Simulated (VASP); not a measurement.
# Dy5C (R-3m) in VASP: relaxation of cell and atoms with PBE

Aim: the relaxation of cell and atoms of Dy5C with PBE.

Program: VASP 6.6.1. These are calculated values, not measurements. Logs are shortened: lines on timing, memory, paths and dates and some standing lists are left out, and cuts for length are marked.

## 1. The cell of the first run

Symmetry: R-3m, No. 166, trigonal system. Conventional cell: a = 5.490 Å, b = 5.490 Å, c = 18.113 Å, α = 90.00°, β = 90.00°, γ = 120.00°. Dy (site symmetry 2/m) has 10 Dy at 2.75 to 3.83 Å and 2 C at 3.41 Å within 3.9 Å. Within 4.2 Å of Dy (site symmetry 3m) lie 3 C at 3.19 Å and 12 Dy at 3.24 to 3.83 Å. Within 4.2 Å of C (site symmetry -3m) lie 12 Dy at 3.19 to 3.41 Å.

The cell was generated, and may not be a known phase.

## 2. Relaxation of cell and atoms, PBE

INCAR

```
PREC = Accurate ; ENCUT = 600
EDIFF = 1E-7 ; ISMEAR = 0
SIGMA = 0.2 ; LREAL = F
LASPH = T ; NELM = 200
ALGO = Normal ; ISIF = 3
LWAVE = F ; LCHARG = F
GGA = PE ; IBRION = 2
NSW = 36 ; EDIFFG = -0.08
GGA_COMPAT = F ; NELMIN = 4
LMAXMIX = 6
```

KPOINTS

```
regular mesh
0
Gamma
  4 4 4
```

POSCAR

```
Dy5C
1.0
    2.7450704200      1.5848671500      6.0377071200
   -2.7450704200      1.5848671500      6.0377071200
    0.0000000000     -3.1697343000      6.0377071200
Dy C
5 1
Direct
    0.0000000000      0.0000000000      0.5000000000
    0.5000000000      0.0000000000      0.0000000000
    0.0000000000      0.5000000000      0.0000000000
    0.3522129600      0.3522129600      0.3522129600
    0.6477870400      0.6477870400      0.6477870400
    0.0000000000      0.0000000000      0.0000000000
```

Potentials or basis: VASP PAW PBE potentials, release 64 (Dy_3, C), 4f in core.

Started as:

```sh
$ cat potpaw_PBE.64/Dy_3/POTCAR potpaw_PBE.64/C/POTCAR > POTCAR
$ mpirun -np 1 vasp_std > vasp.out
```

OUTCAR:

```text
PREC = Accurate
   ENCUT = 600
   EDIFF = 1E-7
   ISMEAR = 0
   LREAL = F
   LASPH = T
   NELM = 200
   ISIF = 3
   GGA = PE
   IBRION = 2
   NSW = 36
   EDIFFG = -0.08
   NELMIN = 4

 ion  position               nearest neighbor table
   1  0.000  0.000  0.500-   2 2.75   3 2.75   3 2.75   2 2.75   4 3.72   5 3.72
   2  0.500  0.000  0.000-   3 2.75   3 2.75   1 2.75   1 2.75   4 3.72   5 3.72
   3  0.000  0.500  0.000-   2 2.75   2 2.75   1 2.75   1 2.75   4 3.72   5 3.72
   4  0.352  0.352  0.352-   5 3.24   5 3.24   5 3.24   3 3.72   2 3.72   1 3.72
   5  0.648  0.648  0.648-   4 3.24   4 3.24   4 3.24   2 3.72   3 3.72   1 3.72
   6  0.000  0.000  0.000-

  LATTYP: Found a trigonal (rhomboedric) cell.
 ALAT       =     6.8191731728
 COS(alpha) =     0.6759040991

  Lattice vectors:

 A1 = (   2.7450704200,   1.5848671500,   6.0377071200)
 A2 = (  -2.7450704200,   1.5848671500,   6.0377071200)
 A3 = (   0.0000000000,  -3.1697343000,   6.0377071200)

Analysis of symmetry for initial positions (statically):
=====================================================================
 Subroutine PRICEL returns:
 Original cell was already a primitive cell.

 Routine SETGRP: Setting up the symmetry group for a
 trigonal (rhombohedral) supercell.

 Subroutine GETGRP returns: Found 12 space group operations
 (whereof 12 operations were pure point group operations)
 out of a pool of 12 trial point group operations.

The static configuration has the point symmetry D_3d.

Analysis of symmetry for dynamics (positions and initial velocities):
=====================================================================
 Subroutine PRICEL returns:
 Original cell was already a primitive cell.

 Routine SETGRP: Setting up the symmetry group for a
 trigonal (rhombohedral) supercell.

 Subroutine GETGRP returns: Found 12 space group operations
 (whereof 12 operations were pure point group operations)
 out of a pool of 12 trial point group operations.

The dynamic configuration has the point symmetry D_3d.

 Subroutine INISYM returns: Found 12 space group operations
 (whereof 12 operations are pure point group operations),
 and found     1 'primitive' translations

----------------------------------------------------------------------------------------

                                     Primitive cell

  volume of cell :     157.6049

  direct lattice vectors                    reciprocal lattice vectors
     2.745070420  1.584867150  6.037707120     0.182144690  0.105161285  0.055208596
    -2.745070420  1.584867150  6.037707120    -0.182144690  0.105161285  0.055208596
     0.000000000 -3.169734300  6.037707120     0.000000000 -0.210322571  0.055208596

  length of vectors
     6.819173173  6.819173173  6.819173176     0.217447863  0.217447863  0.217447862

  position of ions in fractional coordinates (direct lattice)
     1.000000000  1.000000000  0.500000000
     0.500000000  0.000000000  1.000000000
     0.000000000  0.500000000  1.000000000
     0.352212960  0.352212960  0.352212960
     0.647787040  0.647787040  0.647787040
     0.000000000  0.000000000  0.000000000

  ion indices of the primitive-cell ions
   primitive index   ion index
                 1           1
                 2           2
                 3           3
                 4           4
                 5           5
                 6           6

----------------------------------------------------------------------------------------

 KPOINTS: regular mesh

Automatic generation of k-mesh.
 Grid dimensions read from file:
 generate k-points for:    4    4    4

 Generating k-lattice:

  Cartesian coordinates                     Fractional coordinates (reciprocal lattice)
     0.045536172  0.026290321  0.013802149     0.250000000  0.000000000 -0.000000000
    -0.045536172  0.026290321  0.013802149     0.000000000  0.250000000 -0.000000000
     0.000000000 -0.052580643  0.013802149    -0.000000000 -0.000000000  0.250000000

  Length of vectors
     0.054361966  0.054361966  0.054361966

  Shift w.r.t. Gamma in fractional coordinates (k-lattice)
     0.000000000  0.000000000  0.000000000

 Subroutine IBZKPT returns following result:
 ===========================================

 Found     13 irreducible k-points:

 Following reciprocal coordinates:
            Coordinates               Weight
  0.000000  0.000000  0.000000      1.000000
  0.250000 -0.000000  0.000000      6.000000
  0.500000 -0.000000  0.000000      3.000000
  0.250000  0.250000  0.000000      6.000000
  0.500000  0.250000  0.000000     12.000000
 -0.250000  0.250000  0.000000      6.000000
  0.500000  0.500000  0.000000      3.000000
  0.250000  0.250000  0.250000      2.000000
  0.500000  0.250000  0.250000      6.000000
 -0.250000  0.250000  0.250000      6.000000
  0.500000  0.500000  0.250000      6.000000
 -0.250000  0.500000  0.250000      6.000000
  0.500000  0.500000  0.500000      1.000000
   k-points           NKPTS =     13   k-points in BZ     NKDIM =     13   number of bands    NBANDS=     29
   number of dos      NEDOS =    301   number of ions     NIONS =      6
   total plane-waves  NPLWV = 157464
   dimension x,y,z NGX =    54 NGY =   54 NGZ =   54
   dimension x,y,z NGXF=   108 NGYF=  108 NGZF=  108
   ions per type =               5   1
   NGX,Y,Z   is equivalent  to a cutoff of  13.16, 13.16, 13.16 a.u.
   NGXF,Y,Z  is equivalent  to a cutoff of  26.33, 26.33, 26.33 a.u.
 SYSTEM =  unknown system
   PREC   = accura    normal or accurate (medium, high low for compatibility)
   ISTART =      0    job   : 0-new  1-cont  2-samecut
   ICHARG =      2    charge: 1-file 2-atom 10-const
   ISPIN  =      1    spin polarized calculation?
   LNONCOLLINEAR =      F non collinear calculations
   LSORBIT =      F    spin-orbit coupling
   LASPH  =      T    aspherical Exc in radial PAW
   ENCUT  =  600.0 eV  44.10 Ry    6.64 a.u.  13.62 13.62 13.62*2*pi/ulx,y,z
   NELM   =    200;   NELMIN=  4; NELMDL= -5     # of ELM steps
   EDIFF  = 0.1E-06   stopping-criterion for ELM
   LREAL  =      F    real-space projection
   EDIFFG = -.8E-01   stopping-criterion for IOM
   NSW    =     36    number of steps for IOM
   IBRION =      2    ionic relax: 0-MD 1-quasi-New 2-CG
   NFREE  =      1    steps in history (QN), initial steepest desc. (CG)
   ISIF   =      3    stress and relaxation
   ISYM   =      2    0-nonsym 1-usesym 2-fastsym
   POTIM  = 0.5000    time-step for ionic-motion
   TEBEG  =    0.0;   TEEND  =   0.0 temperature during run
   PSTRESS=    0.0 pullay stress
   NELECT =      49.0000    total number of electrons
   NUPDOWN=      -1.0000    fix difference up-down
   EMIN   =  10.00;   EMAX   =-10.00  energy-range for DOS
   EFERMI =   0.00;   METHOD = LEGACY
   ISMEAR =     0;   SIGMA  =   0.20  broadening in eV -4-tet -1-fermi 0-gaus
   EFERMI_NEDOS =   21; number of points for ismear=-14 and -15
   IALGO  =     38    algorithm
   IMIX   =      4    mixing-type and parameters
     AMIX     =   0.40;   BMIX     =  1.00
     AMIX_MAG =   1.60;   BMIX_MAG =  1.00
  volume/ion in A,a.u.               =      26.27       177.26
  Fermi-wavevector in a.u.,A,eV,Ry     =   1.109048  2.095797 16.734993  1.229987
  Thomas-Fermi vector in A             =   2.245583
   LORBIT       =      0    0 simple, 1 ext, 2 COOP (PROOUT), +10 PAW based schemes
   GGA     = PE    functional components
   LHFCALC =     F    Hartree Fock is set to
   AEXX    =    0.0000 exact exchange contribution
   IVDW    =     0    specifies the selected vdW correction
   LEPSILON=     F    determine dielectric tensor
   LRPA    =     F    only Hartree local field effects (RPA)
 conjugate gradient relaxation of ions
 non-spin polarized calculation
 Gauss-broadening in eV      SIGMA  =   0.20
  energy-cutoff  :      600.00
  volume of cell :      157.60
 maximum number of plane-waves:      5271
   NGX = 27   NGY = 27   NGZ = 27

--------------------------------------- Ionic step        1  -------------------------------------------

 number of electron      49.0000002 magnetization

 Free energy of the ion-electron system (eV)
  ---------------------------------------------------
  ext. energy  EPLUGINS =         0.00000000
  ---------------------------------------------------
  free energy    TOTEN  =       -24.52354726 eV

  energy without entropy =      -24.37943857  energy(sigma->0) =      -24.45149292

------------------------ aborting loop because EDIFF is reached ----------------------------------------

  FORCE on cell =-STRESS in cart. coord.  units (eV):
  Direction    XX          YY          ZZ          XY          YZ          ZX
  --------------------------------------------------------------------------------------
  -------------------------------------------------------------------------------------
  Total        8.5874676      8.5874677    -12.7424996      0.0000000      0.0000000      0.0000000
  in kB       87.2983528     87.2983532   -129.5375163      0.0000000      0.0000000      0.0000000
  external PRESSURE =      15.0197299 kB  Pullay stress =       0.0000000 kB
[... 101 lines left out ...]
  FREE ENERGIE OF THE ION-ELECTRON SYSTEM (eV)
  ---------------------------------------------------
  free  energy   TOTEN  =       -28.7489586109 eV

  energy  without entropy=      -28.6238793571  energy(sigma->0) =      -28.68641898

[... ionic steps 4 to 9 ...]

--------------------------------------- Ionic step       10  -------------------------------------------

 number of electron      48.9999999 magnetization

------------------------ aborting loop because EDIFF is reached ----------------------------------------

  FORCE on cell =-STRESS in cart. coord.  units (eV):
  Direction    XX          YY          ZZ          XY          YZ          ZX
  --------------------------------------------------------------------------------------
  -------------------------------------------------------------------------------------
  Total        0.6203649      0.6203649      1.4679417      0.0000000      0.0000000     -0.0000000
  in kB        6.6102192      6.6102193     15.6414677      0.0000000      0.0000000     -0.0000000
  external PRESSURE =       9.6206354 kB  Pullay stress =       0.0000000 kB
[... 65 lines left out ...]
  energy  without entropy=      -29.8450158699  energy(sigma->0) =      -29.89951594

--------------------------------------- Ionic step       12  -------------------------------------------

 number of electron      48.9999999 magnetization

 Free energy of the ion-electron system (eV)
  ---------------------------------------------------
  ext. energy  EPLUGINS =         0.00000000
  ---------------------------------------------------
  free energy    TOTEN  =       -29.95808104 eV

  energy without entropy =      -29.85100328  energy(sigma->0) =      -29.90454216

 E-fermi :   3.4703     XC(G=0): -10.2596

 val. band max:        3.4382061641   @ k =  -0.2500   0.5000   0.2500
 cond. band min:       3.4716574095   @ k =  -0.2500   0.5000   0.2500
 fundamental gap:      0.0334512454
 Fermi energy:         3.4703203427

 k-point     1 :       0.0000    0.0000    0.0000
  band No.  band energies     occupation
      1     -20.1901      2.00000
      2     -20.1406      2.00000
      3     -19.8127      2.00000
      4     -19.8127      2.00000
      5     -19.6475      2.00000
      6     -19.6475      2.00000
[... 438 lines left out ...]
  FREE ENERGIE OF THE ION-ELECTRON SYSTEM (eV)
  ---------------------------------------------------
  free  energy   TOTEN  =       -29.9580810447 eV

  energy  without entropy=      -29.8510032827  energy(sigma->0) =      -29.90454216

 reached required accuracy - stopping structural energy minimisation
```

Wall time 22 min (1 thread of Intel Xeon Platinum 8259CL at 2.50GHz (Skylake/Cascade Lake), shared host); peak memory 0.47 GiB.

Results:

| Item | Value |
| --- | --- |
| Free energy | -29.9581 eV |
| Relaxed volume | 25.51 Å³/atom |
| Relaxed cell | a = 5.549 Å, b = 5.549 Å, c = 5.549 Å, α = 73.42°, β = 73.42°, γ = 73.42° |
| Space group after relaxing (to 0.1 Å) | R-3m (No. 166) |
| Energy gained by relaxing | 905.8 meV/atom |
| Ionic steps | 12 |
| Pressure after relaxing | 0.0 GPa |
| Largest force after relaxing | 0.025 eV/Å |
| Band gap on the k mesh | zero (an odd number of electrons rules out a gap without spin polarisation) |

Forces in eV/Å, atoms in the order of the input:
```
Dy   0.000  0.000  0.000
Dy   0.000  0.000  0.000
Dy   0.000  0.000  0.000
Dy   0.000  0.000 -0.025
Dy   0.000  0.000  0.025
C    0.000  0.000  0.000
```

Step by step:
| step | energy change (eV) | largest force (eV/Å) | pressure (GPa) | volume (Å³) |
| --- | --- | --- | --- | --- |
| 1 | 0.0000 | 0.2373 | 1.50 | 157.60 |
| 2 | -1.9912 | 0.6507 | -1.24 | 161.67 |
| 3 | -4.2254 | 3.2771 | 0.39 | 155.35 |
| 4 | -4.3616 | 2.6883 | -0.88 | 159.44 |
| 5 | -4.3845 | 2.8843 | -0.62 | 158.54 |
| 6 | -5.1708 | 1.4194 | -1.24 | 157.60 |
| 7 | -5.2228 | 0.3585 | -1.08 | 157.02 |
| 8 | -5.2317 | 0.7183 | -1.17 | 157.20 |
| 9 | -5.4237 | 0.0253 | 0.91 | 150.50 |
| 10 | -5.4237 | 0.0104 | 0.96 | 150.36 |
| 11 | -5.4305 | 0.0465 | -0.54 | 154.72 |
| 12 | -5.4345 | 0.0247 | 0.01 | 153.04 |

Final structure:
```
CELL_PARAMETERS angstrom
3.31718 1.91517 4.01501
-3.31718 1.91517 4.01501
0.00000 -3.83035 4.01501
ATOMIC_POSITIONS crystal
Dy 0.00000 0.00000 0.50000
Dy 0.50000 0.00000 0.00000
Dy 0.00000 0.50000 0.00000
Dy 0.38071 0.38071 0.38071
Dy 0.61929 0.61929 0.61929
C 0.00000 0.00000 0.00000
```

Caveat: a cell axis changed by over 15 % at a fixed basis, so the end point is rough; spin-orbit coupling is left out, which moves the levels of the heavy elements; the 4f electrons are frozen in the core, so they carry no moment and show no levels. Spin polarisation is off, so any magnetic state and its effect on volume and gap are missing.

The gap in the log of VASP goes by the Fermi energy; the results here count the filled bands.